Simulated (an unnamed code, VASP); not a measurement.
## Ga27Sb26As in VASP and in the unnamed code

```
Ga As Sb
1.0
     0.00000    9.17700    9.17700
     9.17700    0.00000    9.17700
     9.17700    9.17700    0.00000
Ga As Sb
27 1 26
Direct
  0.00000 0.00000 0.00000
  0.00000 0.00000 0.33333
  0.00000 0.00000 0.66667
  0.00000 0.33333 0.00000
  0.00000 0.33333 0.33333
  0.00000 0.33333 0.66667
  0.00000 0.66667 0.00000
  0.00000 0.66667 0.33333
  0.00000 0.66667 0.66667
  0.33333 0.00000 0.00000
  0.33333 0.00000 0.33333
  0.33333 0.00000 0.66667
  0.33333 0.33333 0.00000
  0.33333 0.33333 0.33333
  0.33333 0.33333 0.66667
  0.33333 0.66667 0.00000
  0.33333 0.66667 0.33333
  0.33333 0.66667 0.66667
  0.66667 0.00000 0.00000
  0.66667 0.00000 0.33333
  0.66667 0.00000 0.66667
  0.66667 0.33333 0.00000
  0.66667 0.33333 0.33333
  0.66667 0.33333 0.66667
  0.66667 0.66667 0.00000
  0.66667 0.66667 0.33333
  0.66667 0.66667 0.66667
  0.08333 0.08333 0.08333
  0.08333 0.08333 0.41667
  0.08333 0.08333 0.75000
  0.08333 0.41667 0.08333
  0.08333 0.41667 0.41667
  0.08333 0.41667 0.75000
  0.08333 0.75000 0.08333
  0.08333 0.75000 0.41667
  0.08333 0.75000 0.75000
  0.41667 0.08333 0.08333
  0.41667 0.08333 0.41667
  0.41667 0.08333 0.75000
  0.41667 0.41667 0.08333
  0.41667 0.41667 0.41667
  0.41667 0.41667 0.75000
  0.41667 0.75000 0.08333
  0.41667 0.75000 0.41667
  0.41667 0.75000 0.75000
  0.75000 0.08333 0.08333
  0.75000 0.08333 0.41667
  0.75000 0.08333 0.75000
  0.75000 0.41667 0.08333
  0.75000 0.41667 0.41667
  0.75000 0.41667 0.75000
  0.75000 0.75000 0.08333
  0.75000 0.75000 0.41667
  0.75000 0.75000 0.75000
```

Alike in both runs: task electric field gradients; functional PBE; k mesh 2 × 2 × 2; occupations fermi-dirac, width 0.01 eV; no spin polarisation.

|  | VASP | unnamed code |
| --- | --- | --- |
| version | VASP 6.6.1 | unnamed code |
| potentials or method | VASP PAW PBE potentials, release 64 (Ga_d, As, Sb) | plane-wave PAW, scalar-relativistic |
| plane-wave cutoff (eV) | 520 | 420 |
| valence electrons in the cell | 486 | 756 |

```tsv
	VASP	unnamed code	unnamed code less VASP
pressure (GPa)	2.2	2.1	-0.08
rms of the force components (eV/Å)	0.136	0.135	-0.0003
size of Vzz on the site where it differs most (V/Å²)	23.6	22.9	-0.73
```

Atom by atom the forces differ by 0.001 eV/Å (rms over components). VASP's potentials hold 486 valence electrons a cell and the unnamed code's 756, so a difference there can come from the potentials and not from the codes.

Spin-orbit coupling is off throughout.

Time and hardware:

|  | VASP | unnamed code |
| --- | --- | --- |
| wall time | not given | 94 s |
| run on | 1 MPI rank | 4 threads |
| processor | AMD EPYC 7R13 (Zen 3) | Arm Neoverse V2 |
| GPUs | 1 NVIDIA H100 GPU | none |
| launch command | `mpirun -np 1 vasp_std > vasp.out` | `dft run input.yaml --threads 4 --pin off --max-ram 10240MiB --backend cpu --events-out ev --progress --plain --runs-dir out` |

Each time is that of a single run on a shared host, so it is rough. A run may also have computed things that aren't shown. The unnamed code was a development build. These times show the scale of the cost.
